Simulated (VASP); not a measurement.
# Si8N in VASP: single point with PBE

Aim: the single point of Si8N with PBE.

Program: VASP 6.6.1. These are calculated values, not measurements. Logs are shortened: lines on timing, memory, paths and dates and some standing lists are left out, and cuts for length are marked.

### 1 The cell of the first run

The cell holds a slab with vacuum, 9 atoms: a = 3.851 Å, b = 6.365 Å, c = 19.753 Å, α = 90.00°, β = 90.00°, γ = 90.00°.

### 2 Single point, PBE, collinear spin, ferromagnetic start

INCAR reads:

```
PREC = Accurate
ENCUT = 640
EDIFF = 1E-6
ISMEAR = 0
SIGMA = 0.05
LREAL = False
LASPH = True
NELM = 300
ALGO = Normal
ISIF = 2
LWAVE = False
LCHARG = False
ISPIN = 2
MAGMOM = 0 0 0 0 0 0 0 0 3
LORBIT = 11
LDIPOL = True
IDIPOL = 3
DIPOL = 0.5 0.5 0.333
GGA = PE
NBANDS = 32
GGA_COMPAT = False
NELMDL = -8
AMIX = 0.1
BMIX = 1E-4
AMIX_MAG = 0.4
BMIX_MAG = 1E-4
KPAR = 4
```

KPOINTS reads:

```
regular mesh
0
Gamma
  7 4 1
```

POSCAR reads:

```
Si8N
1.0
    3.8510822285      0.0000000000      0.0000000000
    0.0000000000      6.3646810443      0.0000000000
    0.0000000000      0.0000000000     19.7525435318
Si N
8 1
Direct
    0.0000000000      0.9370679282      0.2025055656
    0.0000000000      0.5629320718      0.2025055656
    0.5000000000      0.4370679282      0.2587875163
    0.5000000000      0.0629320718      0.2587875163
    0.5000000000      0.9333044702      0.3720589482
    0.5000000000      0.5666955298      0.3720589482
    0.0000000000      0.4259907587      0.4177964989
    0.0000000000      0.0740092413      0.4177964989
    0.0000000000      0.9259907587      0.4918306605
```

Potentials or basis: VASP PAW PBE potentials, release 64 (Si, N).

On the command line:

```console
> cat potpaw_PBE.64/Si/POTCAR potpaw_PBE.64/N/POTCAR > POTCAR
> mpirun -np 4 vasp_std > vasp.out
```

OUTCAR:

```text
PREC = Accurate
   ENCUT = 640
   EDIFF = 1E-6
   ISMEAR = 0
   LREAL = False
   LASPH = True
   NELM = 300
   ISIF = 2
   ISPIN = 2
   LORBIT = 11
   GGA = PE
   NELMDL = -8
   AMIX = 0.1
   AMIX_MAG = 0.4

 ion  position               nearest neighbor table
   1  0.000  0.937  0.203-   4 2.36   4 2.36   2 2.38
   2  0.000  0.563  0.203-   3 2.36   3 2.36   1 2.38
   3  0.500  0.437  0.259-   2 2.36   2 2.36   4 2.38   6 2.38
   4  0.500  0.063  0.259-   1 2.36   1 2.36   3 2.38   5 2.38
   5  0.500  0.933  0.372-   8 2.31   8 2.31   6 2.33   4 2.38
   6  0.500  0.567  0.372-   7 2.31   7 2.31   5 2.33   3 2.38
   7  0.000  0.426  0.418-   8 2.24   6 2.31   6 2.31
   8  0.000  0.074  0.418-   9 1.74   7 2.24   5 2.31   5 2.31
   9  0.000  0.926  0.492-   8 1.74

  LATTYP: Found a simple orthorhombic cell.
 ALAT       =     3.8510822285
 B/A-ratio  =     1.6526993366
 C/A-ratio  =     5.1290890092

  Lattice vectors:

 A1 = (   3.8510822285,   0.0000000000,   0.0000000000)
 A2 = (   0.0000000000,   6.3646810443,   0.0000000000)
 A3 = (   0.0000000000,   0.0000000000,  19.7525435318)

Analysis of symmetry for initial positions (statically):
=====================================================================
 Subroutine PRICEL returns:
 Original cell was already a primitive cell.

 Routine SETGRP: Setting up the symmetry group for a
 simple orthorhombic supercell.

 Subroutine GETGRP returns: Found  2 space group operations
 (whereof  2 operations were pure point group operations)
 out of a pool of  8 trial point group operations.

The static configuration has the point symmetry C_1h.

Analysis of symmetry for dynamics (positions and initial velocities):
=====================================================================
 Subroutine PRICEL returns:
 Original cell was already a primitive cell.

 Routine SETGRP: Setting up the symmetry group for a
 simple orthorhombic supercell.

 Subroutine GETGRP returns: Found  2 space group operations
 (whereof  2 operations were pure point group operations)
 out of a pool of  8 trial point group operations.

The dynamic configuration has the point symmetry C_1h.

Analysis of structural, dynamic, and magnetic symmetry:
=====================================================================
 Subroutine PRICEL returns:
 Original cell was already a primitive cell.

 Routine SETGRP: Setting up the symmetry group for a
 simple orthorhombic supercell.

 Subroutine GETGRP returns: Found  2 space group operations
 (whereof  2 operations were pure point group operations)
 out of a pool of  8 trial point group operations.

The overall configuration has the point symmetry C_1h.

 Subroutine INISYM returns: Found  2 space group operations
 (whereof  2 operations are pure point group operations),
 and found     1 'primitive' translations

----------------------------------------------------------------------------------------

                                     Primitive cell

  volume of cell :     484.1528

  direct lattice vectors                    reciprocal lattice vectors
     3.851082229  0.000000000  0.000000000     0.259667268  0.000000000  0.000000000
     0.000000000  6.364681044  0.000000000     0.000000000  0.157117064  0.000000000
     0.000000000  0.000000000 19.752543532     0.000000000  0.000000000  0.050626391

  length of vectors
     3.851082229  6.364681044 19.752543532     0.259667268  0.157117064  0.050626391

  position of ions in fractional coordinates (direct lattice)
     0.000000000  0.937067928  0.202505566
     0.000000000  0.562932072  0.202505566
     0.500000000  0.437067928  0.258787516
     0.500000000  0.062932072  0.258787516
     0.500000000  0.933304470  0.372058948
     0.500000000  0.566695530  0.372058948
     0.000000000  0.425990759  0.417796499
     0.000000000  0.074009241  0.417796499
[... 61 lines left out ...]
   NGXF,Y,Z  is equivalent  to a cutoff of  27.63, 28.21, 28.28 a.u.
 SYSTEM =  unknown system
   PREC   = accura    normal or accurate (medium, high low for compatibility)
   ISTART =      0    job   : 0-new  1-cont  2-samecut
   ICHARG =      2    charge: 1-file 2-atom 10-const
   ISPIN  =      2    spin polarized calculation?
   LNONCOLLINEAR =      F non collinear calculations
   LSORBIT =      F    spin-orbit coupling
   LASPH  =      T    aspherical Exc in radial PAW
   ENCUT  =  640.0 eV  47.04 Ry    6.86 a.u.   7.94 13.13 40.74*2*pi/ulx,y,z
   NELM   =    300;   NELMIN=  2; NELMDL= -8     # of ELM steps
   EDIFF  = 0.1E-05   stopping-criterion for ELM
   LREAL  =      F    real-space projection
   EDIFFG = 0.1E-04   stopping-criterion for IOM
   NSW    =      0    number of steps for IOM
   IBRION =     -1    ionic relax: 0-MD 1-quasi-New 2-CG
   NFREE  =      0    steps in history (QN), initial steepest desc. (CG)
   ISIF   =      2    stress and relaxation
   ISYM   =      2    0-nonsym 1-usesym 2-fastsym
   POTIM  = 0.5000    time-step for ionic-motion
   TEBEG  =    0.0;   TEEND  =   0.0 temperature during run
   PSTRESS=    0.0 pullay stress
   NELECT =      37.0000    total number of electrons
   NUPDOWN=      -1.0000    fix difference up-down
   EMIN   =  10.00;   EMAX   =-10.00  energy-range for DOS
   EFERMI =   0.00;   METHOD = LEGACY
   ISMEAR =     0;   SIGMA  =   0.05  broadening in eV -4-tet -1-fermi 0-gaus
   EFERMI_NEDOS =   21; number of points for ismear=-14 and -15
   IALGO  =     38    algorithm
   IMIX   =      4    mixing-type and parameters
     AMIX     =   0.10;   BMIX     =  0.00
     AMIX_MAG =   0.40;   BMIX_MAG =  0.00
  volume/ion in A,a.u.               =      53.79       363.02
  Fermi-wavevector in a.u.,A,eV,Ry     =   0.694728  1.312845  6.566804  0.482647
  Thomas-Fermi vector in A             =   1.777302
   LORBIT       =     11    0 simple, 1 ext, 2 COOP (PROOUT), +10 PAW based schemes
   GGA     = PE    functional components
   LHFCALC =     F    Hartree Fock is set to
   AEXX    =    0.0000 exact exchange contribution
   IVDW    =     0    specifies the selected vdW correction
   LEPSILON=     F    determine dielectric tensor
   LRPA    =     F    only Hartree local field effects (RPA)
 spin polarized calculation
 Gauss-broadening in eV      SIGMA  =   0.05
  energy-cutoff  :      640.00
  volume of cell :      484.15
 maximum number of plane-waves:     17844
 NGX is ok and might be reduce to    32

 dipolmoment           0.000000      0.000000     -0.043133 electrons x Angstroem

 number of electron      37.0000000 magnetization       1.2095958

 dipolmoment           0.000000      0.000000      0.201850 electrons x Angstroem

 Free energy of the ion-electron system (eV)
  ---------------------------------------------------
  ext. energy  EPLUGINS =         0.00000000
  ---------------------------------------------------
  free energy    TOTEN  =       -45.02398737 eV

  energy without entropy =      -45.02048844  energy(sigma->0) =      -45.02223791

 E-fermi :  -1.5865     XC(G=0):  -4.0695

 val. band max:       -1.6184472704   @ k =   0.4286   0.2500   0.0000
 cond. band min:      -1.5563533390   @ k =   0.4286   0.0000   0.0000
 fundamental gap:      0.0620939313
 Fermi energy:        -1.5865119590

 spin component 1

 k-point     1 :       0.0000    0.0000    0.0000
  band No.  band energies     occupation
      1     -16.2193      1.00000
      2     -12.9678      1.00000
      3     -11.6938      1.00000
      4     -10.7185      1.00000
      5      -9.3405      1.00000
      6      -8.8246      1.00000
[... 385 lines left out ...]
     29       3.2115      0.00000
     30       3.3514      0.00000
 Fermi energy:        -1.5865119590

 spin component 2

 k-point     1 :       0.0000    0.0000    0.0000
  band No.  band energies     occupation
      1     -14.7170      1.00000
      2     -12.8401      1.00000
      3     -11.6442      1.00000
      4     -10.6047      1.00000
      5      -9.3262      1.00000
      6      -8.7728      1.00000
[... 385 lines left out ...]
     29       3.2086      0.00000
     30       3.3750      0.00000
 [bands above 30 left out]

------------------------ aborting loop because EDIFF is reached ----------------------------------------

 vacuum level on the upper side and lower side of the slab       (xc-potential included)         0.692        -0.775

  FORCE on cell =-STRESS in cart. coord.  units (eV):
  Direction    XX          YY          ZZ          XY          YZ          ZX
  --------------------------------------------------------------------------------------
  -------------------------------------------------------------------------------------
  Total        1.8418767      0.8745695      0.4170923      0.0000000      0.3136760      0.0000000
  in kB        6.0952098      2.8941595      1.3802582      0.0000000      1.0380289      0.0000000
  external PRESSURE =       3.4565425 kB  Pullay stress =       0.0000000 kB

 VOLUME and BASIS-vectors are now :
 -----------------------------------------------------------------------------
  energy-cutoff  :      640.00
  volume of cell :      484.15
      direct lattice vectors                 reciprocal lattice vectors
     3.851082229  0.000000000  0.000000000     0.259667268  0.000000000  0.000000000
     0.000000000  6.364681044  0.000000000     0.000000000  0.157117064  0.000000000
     0.000000000  0.000000000 19.752543532     0.000000000  0.000000000  0.050626391

 POSITION                                       TOTAL-FORCE (eV/Angst)
 -----------------------------------------------------------------------------------
      0.00000      5.96414      4.00000         0.000000     -0.530807      0.594744
      0.00000      3.58288      4.00000         0.000000      0.523229      0.442753
      1.92554      2.78180      5.11171         0.000000     -0.022630     -0.669974
      1.92554      0.40054      5.11171         0.000000     -0.035424     -0.582693
      1.92554      5.94019      7.34911         0.000000     -0.204369     -0.910615
      1.92554      3.60684      7.34911         0.000000     -0.006997     -0.031165
      0.00000      2.71130      8.25254         0.000000      1.219392      0.223369
      0.00000      0.47105      8.25254         0.000000     -0.877974      0.883395
      0.00000      5.89364      9.71491         0.000000     -0.064419      0.050187
 -----------------------------------------------------------------------------------
    total drift:                                0.000000      0.000202     -0.000157

  FREE ENERGIE OF THE ION-ELECTRON SYSTEM (eV)
  ---------------------------------------------------
  free  energy   TOTEN  =       -45.0239873731 eV

  energy  without entropy=      -45.0204884370  energy(sigma->0) =      -45.02223791

 vacuum level on the upper side and lower side of the slab         4.602         3.098

 total charge

# of ion       s       p       d       tot
------------------------------------------
    1        0.793   0.835   0.000   1.628
    2        0.794   0.834   0.000   1.628
    3        0.765   0.888   0.000   1.654
    4        0.759   0.898   0.000   1.657
    5        0.774   0.924   0.000   1.698
    6        0.758   0.928   0.000   1.686
    7        0.797   0.886   0.000   1.684
    8        0.754   0.997   0.000   1.751
    9        1.331   2.137   0.000   3.467
--------------------------------------------------
tot          7.525   9.329   0.000  16.854

 magnetization (x)

# of ion       s       p       d       tot
------------------------------------------
    1       -0.014  -0.078   0.000  -0.092
    2        0.015   0.082   0.000   0.097
    3       -0.007  -0.010   0.000  -0.017
    4        0.004   0.014   0.000   0.019
    5        0.011   0.035   0.000   0.046
    6        0.002   0.014   0.000   0.016
    7       -0.014  -0.095   0.000  -0.109
    8       -0.008  -0.024   0.000  -0.032
    9        0.022   0.920   0.000   0.942
--------------------------------------------------
tot          0.013   0.857   0.000   0.870
```

Run time: 6.1 min. Hardware: 4 MPI ranks of Intel Xeon Platinum 8259CL at 2.50GHz (Skylake/Cascade Lake), shared host; peak memory 1.1 GiB.

What came out:

```yaml
Free_energy: -45.0240 eV
Largest_force: 1.245 eV/Å
Net_moment: 1.21 μB per cell
Site_moments: Si -0.09, +0.10, -0.02, +0.02, +0.05, -0.11, -0.03 (each value once); N +0.94 μB
Valence_electrons_inside_the_program's_atomic_spheres: Si 1.63, 1.65, 1.66, 1.70, 1.69, 1.68, 1.75 (each value once); N 3.47
```

Forces on the atoms (eV/Å):
```
Si   0.000 -0.531  0.595
Si   0.000  0.523  0.443
Si   0.000 -0.023 -0.670
Si   0.000 -0.035 -0.583
Si   0.000 -0.204 -0.911
Si   0.000 -0.007 -0.031
Si   0.000  1.219  0.223
Si   0.000 -0.878  0.883
N    0.000 -0.064  0.050
```

Levels at points of the mesh, in eV from the Fermi level:
Spin up:
| k point | band 15 | band 16 | band 17 | band 18 | band 19 | band 20 | band 21 | band 22 | band 23 | band 24 |
| --- | --- | --- | --- | --- | --- | --- | --- | --- | --- | --- |
| (0.00, 0.00, 0.00) | -1.47 | -0.74 | -0.66 | -0.58 | 0.05 | 0.42 | 0.86 | 1.67 | 1.82 | 2.65 |
| (0.00, 0.50, 0.00) | -1.52 | -1.43 | -1.09 | -0.86 | -0.46 | 0.17 | 0.93 | 1.46 | 1.97 | 2.14 |
Spin down:
| k point | band 16 | band 17 | band 18 | band 19 | band 20 | band 21 |
| --- | --- | --- | --- | --- | --- | --- |
| (0.00, 0.00, 0.00) | -0.81 | -0.27 | 0.07 | 0.42 | 0.94 | 1.28 |
| (0.00, 0.50, 0.00) | -1.08 | -1.03 | -0.12 | 0.19 | 1.00 | 1.21 |
